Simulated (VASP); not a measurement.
# Si3Ge (P42_12) in VASP: single point with PBE

Aim: the single point of Si3Ge with PBE.

All numbers are computed with VASP 6.6.1; they aren't measurements. Logs are shortened: lines on timing, memory, paths and dates and some standing lists are left out, and cuts for length are marked.

## (1) The cell of the first run

The typed cell holds 8 atoms: a = 4.788 Å, b = 4.788 Å, c = 6.546 Å, α = 90.00°, β = 90.00°, γ = 90.00°.

The cell was generated, and may not be a known phase.

## (2) Single point, PBE

The input, INCAR:

```
SYSTEM = Si3Ge
PREC = Accurate
ENCUT = 500
EDIFF = 1E-6
ISMEAR = 0
SIGMA = 0.2
LREAL = .FALSE.
LASPH = .TRUE.
NELM = 120
ALGO = Normal
ISIF = 2
LWAVE = .FALSE.
LCHARG = .TRUE.
GGA = PE
LELF = .TRUE.
LVHAR = .TRUE.
NBANDS = 36
GGA_COMPAT = .FALSE.
```

The input, KPOINTS:

```
Automatic mesh
0
G
  4 4 2
  0 0 0
```

The input, POSCAR:

```
Si3Ge
1.0
    4.7883862395      0.0000000000      0.0000000000
    0.0000000000      4.7883862395      0.0000000000
    0.0000000000      0.0000000000      6.5461321469
Si Ge
6 2
Direct
    0.0000000000      0.5000000000      0.3256557645
    0.5000000000      0.0000000000      0.6743442355
    0.2495332920      0.2495332920      0.0000000000
    0.7504667080      0.7504667080      0.0000000000
    0.2504667080      0.7495332920      0.0000000000
    0.7495332920      0.2504667080      0.0000000000
    0.0000000000      0.0000000000      0.5000000000
    0.5000000000      0.5000000000      0.5000000000
```

Potentials or basis: VASP PAW PBE potentials, release 64 (Si, Ge_d).

On the command line:

```
$ cat potpaw_PBE.64/Si/POTCAR potpaw_PBE.64/Ge_d/POTCAR > POTCAR
$ mpirun -np 1 vasp_std > vasp.out
```

OUTCAR:

```text
SYSTEM = Si3Ge
   PREC = Accurate
   ENCUT = 500
   EDIFF = 1E-6
   ISMEAR = 0
   LREAL = .FALSE.
   LASPH = .TRUE.
   NELM = 120
   ISIF = 2
   GGA = PE

 ion  position               nearest neighbor table
   1  0.000  0.500  0.326-   7 2.65   8 2.65   7 2.65   8 2.65   3 2.72   4 2.72   5 2.72   6 2.72

   2  0.500  0.000  0.674-   7 2.65   8 2.65   8 2.65   7 2.65   3 2.72   4 2.72   5 2.72   6 2.72

   3  0.250  0.250  0.000-   5 2.39   6 2.39   5 2.39   6 2.39   1 2.72   2 2.72
   4  0.750  0.750  0.000-   5 2.39   6 2.39   6 2.39   5 2.39   1 2.72   2 2.72
   5  0.250  0.750  0.000-   3 2.39   4 2.39   3 2.39   4 2.39   1 2.72   2 2.72
   6  0.750  0.250  0.000-   3 2.39   4 2.39   4 2.39   3 2.39   1 2.72   2 2.72
   7  0.000  0.000  0.500-   1 2.65   2 2.65   1 2.65   2 2.65
   8  0.500  0.500  0.500-   1 2.65   2 2.65   2 2.65   1 2.65

  LATTYP: Found a simple tetragonal cell.
 ALAT       =     4.7883862395
 C/A-ratio  =     1.3670852391

  Lattice vectors:

 A1 = (   4.7883862395,   0.0000000000,   0.0000000000)
 A2 = (   0.0000000000,   4.7883862395,   0.0000000000)
 A3 = (   0.0000000000,   0.0000000000,   6.5461321469)

Analysis of symmetry for initial positions (statically):
=====================================================================
 Subroutine PRICEL returns:
 Original cell was already a primitive cell.

 Routine SETGRP: Setting up the symmetry group for a
 simple tetragonal supercell.

 Subroutine GETGRP returns: Found  8 space group operations
 (whereof  4 operations were pure point group operations)
 out of a pool of 16 trial point group operations.

The static configuration has the point symmetry D_2 .
 The point group associated with its full space group is D_4 .

Analysis of symmetry for dynamics (positions and initial velocities):
=====================================================================
 Subroutine PRICEL returns:
 Original cell was already a primitive cell.

 Routine SETGRP: Setting up the symmetry group for a
 simple tetragonal supercell.

 Subroutine GETGRP returns: Found  8 space group operations
 (whereof  4 operations were pure point group operations)
 out of a pool of 16 trial point group operations.

The dynamic configuration has the point symmetry D_2 .
 The point group associated with its full space group is D_4 .

 Subroutine INISYM returns: Found  8 space group operations
[... 98 lines left out ...]
   EDIFFG = 0.1E-04   stopping-criterion for IOM
   NSW    =      0    number of steps for IOM
   IBRION =     -1    ionic relax: 0-MD 1-quasi-New 2-CG
   NFREE  =      0    steps in history (QN), initial steepest desc. (CG)
   ISIF   =      2    stress and relaxation
   ISYM   =      2    0-nonsym 1-usesym 2-fastsym
   POTIM  = 0.5000    time-step for ionic-motion
   TEBEG  =    0.0;   TEEND  =   0.0 temperature during run
   PSTRESS=    0.0 pullay stress
   NELECT =      52.0000    total number of electrons
   NUPDOWN=      -1.0000    fix difference up-down
   EMIN   =  10.00;   EMAX   =-10.00  energy-range for DOS
   EFERMI =   0.00;   METHOD = LEGACY
   ISMEAR =     0;   SIGMA  =   0.20  broadening in eV -4-tet -1-fermi 0-gaus
   EFERMI_NEDOS =   21; number of points for ismear=-14 and -15
   IALGO  =     38    algorithm
   IMIX   =      4    mixing-type and parameters
     AMIX     =   0.40;   BMIX     =  1.00
     AMIX_MAG =   1.60;   BMIX_MAG =  1.00
  volume/ion in A,a.u.               =      18.76       126.61
  Fermi-wavevector in a.u.,A,eV,Ry     =   1.149798  2.172803 17.987386  1.322036
  Thomas-Fermi vector in A             =   2.286466
   LORBIT       =      0    0 simple, 1 ext, 2 COOP (PROOUT), +10 PAW based schemes
   GGA     = PE    functional components
   LHFCALC =     F    Hartree Fock is set to
   AEXX    =    0.0000 exact exchange contribution
   IVDW    =     0    specifies the selected vdW correction
   LEPSILON=     F    determine dielectric tensor
   LRPA    =     F    only Hartree local field effects (RPA)
 non-spin polarized calculation
 Gauss-broadening in eV      SIGMA  =   0.20
  energy-cutoff  :      500.00
  volume of cell :      150.09
 maximum number of plane-waves:      3872
 NGX is ok and might be reduce to    36

 number of electron      51.9999968 magnetization

 Free energy of the ion-electron system (eV)
  ---------------------------------------------------
  ext. energy  EPLUGINS =         0.00000000
  ---------------------------------------------------
  free energy    TOTEN  =       -37.87654972 eV

  energy without entropy =      -37.81496492  energy(sigma->0) =      -37.84575732

 E-fermi :   6.9658     XC(G=0): -10.1811

 val. band max:        6.8449060647   @ k =   0.2500   0.2500   0.5000
 cond. band min:       7.0348423615   @ k =   0.2500   0.0000   0.5000
 fundamental gap:      0.1899362968
 Fermi energy:         6.9658093921

 k-point     1 :       0.0000    0.0000    0.0000
  band No.  band energies     occupation
      1     -17.9031      2.00000
      2     -17.9023      2.00000
      3     -17.8990      2.00000
      4     -17.8990      2.00000
      5     -17.8981      2.00000
      6     -17.8899      2.00000
[... 457 lines left out ...]
     35      10.5917      0.00000
     36      10.5917      0.00000

------------------------ aborting loop because EDIFF is reached ----------------------------------------

  FORCE on cell =-STRESS in cart. coord.  units (eV):
  Direction    XX          YY          ZZ          XY          YZ          ZX
  --------------------------------------------------------------------------------------
  -------------------------------------------------------------------------------------
  Total       -0.0268387     -0.0268387      0.0204431      0.0000000      0.0000000      0.0000000
  in kB       -0.2864893     -0.2864893      0.2182199      0.0000000      0.0000000      0.0000000
  external PRESSURE =      -0.1182529 kB  Pullay stress =       0.0000000 kB

 VOLUME and BASIS-vectors are now :
 -----------------------------------------------------------------------------
  energy-cutoff  :      500.00
  volume of cell :      150.09
      direct lattice vectors                 reciprocal lattice vectors
     4.788386240  0.000000000  0.000000000     0.208838625  0.000000000  0.000000000
     0.000000000  4.788386240  0.000000000     0.000000000  0.208838625  0.000000000
     0.000000000  0.000000000  6.546132147     0.000000000  0.000000000  0.152761963

 POSITION                                       TOTAL-FORCE (eV/Angst)
 -----------------------------------------------------------------------------------
      0.00000      2.39419      2.13179         0.000000      0.000000      0.003458
      2.39419      0.00000      4.41435         0.000000      0.000000     -0.003458
      1.19486      1.19486      0.00000         0.001200      0.001200      0.000000
      3.59352      3.59352      0.00000        -0.001200     -0.001200      0.000000
      1.19933      3.58905      0.00000        -0.001200      0.001200      0.000000
      3.58905      1.19933      0.00000         0.001200     -0.001200      0.000000
      0.00000      0.00000      3.27307         0.000000      0.000000      0.000000
      2.39419      2.39419      3.27307         0.000000      0.000000      0.000000
 -----------------------------------------------------------------------------------
    total drift:                               -0.000000      0.000000      0.000000

  FREE ENERGIE OF THE ION-ELECTRON SYSTEM (eV)
  ---------------------------------------------------
  free  energy   TOTEN  =       -37.8765497219 eV

  energy  without entropy=      -37.8149649245  energy(sigma->0) =      -37.84575732
```

OSZICAR:

```text
N       E                     dE             d eps       ncg     rms          rms(c)
DAV:   1     0.410136417582E+03    0.41014E+03   -0.22283E+04  1056   0.241E+03
DAV:   2     0.312247527391E+02   -0.37891E+03   -0.35972E+03   896   0.693E+02
DAV:   3    -0.348479440178E+02   -0.66073E+02   -0.64313E+02  1016   0.152E+02
DAV:   4    -0.383592913381E+02   -0.35113E+01   -0.34744E+01  1080   0.391E+01
DAV:   5    -0.384495840045E+02   -0.90293E-01   -0.90152E-01  1032   0.699E+00    0.755E+00
DAV:   6    -0.379443230157E+02    0.50526E+00   -0.10552E+00  1100   0.521E+00    0.425E+00
DAV:   7    -0.378816142473E+02    0.62709E-01   -0.35445E-01  1048   0.201E+00    0.155E+00
DAV:   8    -0.378761950667E+02    0.54192E-02   -0.31968E-02  1120   0.116E+00    0.313E-01
DAV:   9    -0.378763587864E+02   -0.16372E-03   -0.30998E-03  1076   0.307E-01    0.156E-01
DAV:  10    -0.378765572745E+02   -0.19849E-03   -0.82277E-04   984   0.132E-01    0.337E-02
DAV:  11    -0.378765513043E+02    0.59702E-05   -0.93853E-05  1056   0.620E-02    0.213E-02
DAV:  12    -0.378765506723E+02    0.63195E-06   -0.33772E-05   868   0.228E-02    0.515E-03
DAV:  13    -0.378765497219E+02    0.95046E-06   -0.59895E-06   888   0.116E-02
   1 F= -.37876550E+02 E0= -.37845757E+02  d E =-.615848E-01
```

It took 56 s on 1 thread of Intel Xeon (Emerald Rapids), shared host; peak memory 0.25 GiB.

What came out:

| Property | Result |
| --- | --- |
| Free energy | -37.8765 eV |
| Pressure | 0.0 GPa |
| Largest force | 0.003 eV/Å |
| Band gap on the k mesh | zero (bands 26 and 27 overlap by 1.74 eV) |

Forces on the atoms (eV/Å):
```
Si   0.000  0.000  0.003
Si   0.000  0.000 -0.003
Si   0.001  0.001  0.000
Si  -0.001 -0.001  0.000
Si  -0.001  0.001  0.000
Si   0.001 -0.001  0.000
Ge   0.000  0.000  0.000
Ge   0.000  0.000  0.000
```

Caveat: the k points lie up to 0.48 Å⁻¹ apart, too coarse for converged energies and pressures of a metal.

The gap in the log of VASP goes by the Fermi energy; the results here count the filled bands.